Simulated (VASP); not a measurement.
Input of a VASP 6.6.1 run:

INCAR

```
SYSTEM = Hf3N2
PREC     = Accurate       ! precision mode
ENCUT    = 520            ! plane-wave cutoff, eV
EDIFF    = 1E-7           ! SCF threshold, eV
ISMEAR   = 0              ! smearing method
SIGMA    = 0.1            ! smearing width, eV
LREAL    = .False.        ! projectors in reciprocal space
LASPH    = .True.         ! aspherical terms in the spheres
NELM     = 80             ! most SCF steps
ALGO     = Normal         ! electronic algorithm
ISIF     = 2              ! what is computed and relaxed
LWAVE    = .False.        ! write WAVECAR
LCHARG   = .False.        ! write CHGCAR
GGA      = PE             ! functional
NBANDS   = 28             ! bands
```

KPOINTS

```
Automatic mesh
0
Gamma
  4 4 4
  0 0 0
```

File POSCAR:

```
Hf3N2
1.0
    4.4083299800      0.0000000000      0.0000000000
    0.0000000000      4.4083299800      0.0000000000
    0.0000000000      0.0000000000      4.4083299800
Hf N
3 2
Direct
    0.0000000000      0.5000000000      0.5000000000
    0.5000000000      0.0000000000      0.5000000000
    0.5000000000      0.5000000000      0.0000000000
    0.5000000000      0.5000000000      0.5000000000
    0.0000000000      0.0000000000      0.0000000000
```

Potentials or basis: VASP PAW PBE potentials, release 64 (Hf_pv, N).

Command:

```sh
$ cat potpaw_PBE.64/Hf_pv/POTCAR potpaw_PBE.64/N/POTCAR > POTCAR
$ mpirun -np 1 vasp_std > vasp.out
```

Problem. Estimate the pressure.

Solution. -7.8 GPa.

Problem. What does it give for the band gap on the k mesh?

Solution. Zero (band 20 reaches 5.36 eV, above the bottom of band 21 at 3.04 eV).

Caveat: spin-orbit coupling is left out, which moves the levels of the heavy elements.

Time and hardware: the PBE single point behind this (5 atoms in its input) needed 28 s on one MPI rank of AMD EPYC 7R43 (Zen 3). The host was shared, so the time is rough.
